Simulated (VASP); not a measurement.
Crystal: SrNb.

```xyz
2
Lattice="2.9859 0.0000 0.0000 0.0000 4.5814 0.0000 0.0000 0.0000 3.4658" Properties=species:S:1:pos:R:3 pbc="T T T"
Sr    1.4930    2.2907    1.1480
Nb    1.4930    0.0000    2.8044
```

The cell was generated, and may not be a known phase.

* Program: VASP 6.6.1
* Task: relaxation of cell and atoms
* Functional: PBE
* Potentials or basis: VASP PAW PBE potentials, release 64 (Sr_sv, Nb_sv)
* Cutoff: 500 eV
* k mesh: 7 × 4 × 6
* Occupations: gaussian, width 0.2 eV
* Spin: no spin polarisation

At the start: pressure 9.1 GPa; volume 23.71 Å³/atom.

Question: How do energy, volume and symmetry change on relaxing?

Answer: Over 10 steps the energy falls by 446.2 meV/atom and the volume is 26.65 Å³/atom (+12.4 %); space group Pmm2 (No. 25, to 0.1 Å) before, Pmmm (No. 47, to 0.1 Å).

Step by step:
```tsv
step	energy change (eV)	largest force (eV/Å)	pressure (GPa)	volume (Å³)
1	0.0000	0.2656	9.14	47.41
2	-0.6205	0.0813	-1.63	56.93
3	-0.6089	0.0480	-4.69	62.02
4	-0.6379	0.0634	-3.22	59.31
5	-0.8293	0.0421	-2.15	56.42
6	-0.8586	0.0349	-1.46	55.20
7	-0.8622	0.0318	-1.15	54.70
8	-0.8881	0.0287	0.42	52.86
9	-0.8885	0.0281	0.68	52.58
10	-0.8924	0.0220	-0.03	53.31
```

Final structure:
```xyz
2
Lattice="2.9678 0.0000 0.0000 0.0000 5.8013 0.0000 0.0000 0.0000 3.0961" Properties=species:S:1:pos:R:3 pbc="T T T"
Sr    1.4839    2.9006    0.9989
Nb    1.4839    0.0000    2.5319
```

Caveat: a cell axis changed by over 15 % at a fixed basis, so the end point is rough.

The PBE cell relaxation behind this (2 atoms in its input) took 4 min on one MPI rank of Intel Xeon (Emerald Rapids). Command: `mpirun -np 1 vasp_std > vasp.out`. The host was shared with other jobs.
